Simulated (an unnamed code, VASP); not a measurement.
## One calculation of C11O, two programs

Contents of INCAR:

```
SYSTEM = C11O
ALGO = Normal ; DIPOL = 0.5 0.5 0.319
EDIFF = 1E-7 ; ENCUT = 520
GGA = PE ; IDIPOL = 3
ISIF = 2 ; ISMEAR = 0
IVDW = 12 ; LASPH = .True.
LCHARG = .False. ; LDIPOL = .True.
LREAL = .False. ; LWAVE = .False.
NBANDS = 37 ; NELM = 60
PREC = Accurate ; SIGMA = 0.05
```

The input KPOINTS:

```
k-points
0
Gamma
  8 7 1
  0 0 0
```

The input POSCAR:

```
C11O
1.0
    3.6473242347      0.0000000000      0.0000000000
   -1.6658829406      3.9310150970      0.0000000000
    0.0000000000      0.0000000000     23.1809581692
C O
11 1
Direct
    0.5001799340      0.3333933113      0.1725554212
    0.4998200660      0.6666066887      0.1725554212
    0.5001799340      0.8333933113      0.2257231425
    0.4998200660      0.1666066887      0.2257231425
    0.5000212331      0.3353169669      0.2788716798
    0.4999787669      0.6646830331      0.2788716798
    0.5001286273      0.8366480408      0.3322552327
    0.4998713727      0.1633519592      0.3322552327
    0.4997623703      0.3544335274      0.3809574266
    0.5002376297      0.6455664726      0.3809574266
    0.9997623703      0.8544335274      0.5470420194
    0.9997623703      0.8544335274      0.4974323358
```

Input for the unnamed code:

```yaml
crystal:
  lattice:
    - [3.6473242347, 0.0, 0.0]
    - [-1.6658829406, 3.931015097, 0.0]
    - [0.0, 0.0, 23.1809581692]
  atoms:
    - { symbol: C, position: [0.500179934, 0.3333933113, 0.1725554212] }
    - { symbol: C, position: [0.499820066, 0.6666066887, 0.1725554212] }
    - { symbol: C, position: [0.500179934, 0.8333933113, 0.2257231425] }
    - { symbol: C, position: [0.499820066, 0.1666066887, 0.2257231425] }
    - { symbol: C, position: [0.5000212331, 0.3353169669, 0.2788716798] }
    - { symbol: C, position: [0.4999787669, 0.6646830331, 0.2788716798] }
    - { symbol: C, position: [0.5001286273, 0.8366480408, 0.3322552327] }
    - { symbol: C, position: [0.4998713727, 0.1633519592, 0.3322552327] }
    - { symbol: C, position: [0.4997623703, 0.3544335274, 0.3809574266] }
    - { symbol: C, position: [0.5002376297, 0.6455664726, 0.3809574266] }
    - { symbol: O, position: [0.9997623703, 0.8544335274, 0.4974323358] }
    - { symbol: C, position: [0.9997623703, 0.8544335274, 0.5470420194] }
basis:
  ecutwfc: 420
kpoints:
  mp_grid: { grid: [8, 7, 1] }
hamiltonian:
  xc: pbe
  pseudopotentials: { kind: paw, paw: { folder: soft_1 } }
  dispersion: d3bj
scf:
  occupations: { method: gaussian, width: 0.05 }
output:
  forces: true
  eigenvalues: true
efield:
  axis: 3
  dipole_correction: true
  ramp_width: 0.04
```

Alike in both runs: task single point; functional PBE; dispersion D3(BJ); k mesh 8 × 7 × 1; occupations gaussian, width 0.05 eV; no spin polarisation.

|  | VASP | unnamed code |
| --- | --- | --- |
| version | VASP 6.6.1 | unnamed code |
| potentials or method | VASP PAW PBE potentials, release 64 (C, O) | scalar-relativistic, plane waves, PAW |
| plane-wave cutoff (eV) | 520 | 420 |
| valence electrons in the cell | 50 | 50 |

```tsv
	VASP	unnamed code	unnamed code less VASP
gap on the k mesh at the Fermi level (eV)	none	none	-
rms of the force components (eV/Å)	1.632	1.669	+0.0371
```

A gap of «none» marks a metal or a gap that the smearing closes.

Noted on VASP's run: the standard files for N, O and F lose accuracy on very short bonds.

How long it took:

|  | unnamed code | VASP |
| --- | --- | --- |
| wall time | 39 s | not given |
| run on | 1 thread | 1 core |
| processor | Arm Neoverse V2 | virtual AMD Turin |
| launch command | `dft run input.yaml --threads 1 --pin off --max-ram 3072MiB --backend cpu --events-out ev --progress --plain --runs-dir out` | `mpirun -np 1 vasp_std > vasp.out` |

Each run was timed once on a shared host, so it is rough. A run may also have computed things that aren't shown. The unnamed code was a development build. These times show the scale of the cost.
